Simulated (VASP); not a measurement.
GaC3H9, 13 atoms in the cell. The cell holds a molecule in a box, 13 atoms: a = 15.299 Å, b = 15.942 Å, c = 15.000 Å, α = 90.00°, β = 90.00°, γ = 90.00°. 

```yaml
Program: VASP 6.6.1
Task: single point
Functional: PBE
Dispersion: D3(BJ)
Potentials_or_basis: VASP PAW PBE potentials, release 64 (Ga_d, C, H)
Cutoff: 520 eV
k_mesh: 1 × 1 × 1
Occupations: gaussian, width 0.005 eV
Spin: no spin polarisation
Dipole_correction: no
Further_INCAR_settings: ALGO = Normal; EDIFF = 1e-06; NBANDS = 29; ISYM = 0; NELMDL = -8
```

Potentials or basis: VASP PAW PBE potentials, release 64 (Ga_d, C, H).

The run is started by

```console
$ cat potpaw_PBE.64/Ga_d/POTCAR potpaw_PBE.64/C/POTCAR potpaw_PBE.64/H/POTCAR > POTCAR
$ mpirun -np 1 vasp_gam > vasp.out
```

Hardware: 1 thread of Intel(R) Xeon(R) Processor (Emerald Rapids), with other jobs on the host.

**Question.** Estimate the wall time of this run.

**Answer.** It took 7 min on 1 thread of Intel(R) Xeon(R) Processor (Emerald Rapids) (shared host), peak memory 2.3 GiB. Counts: scf iterations 29, k points 1.
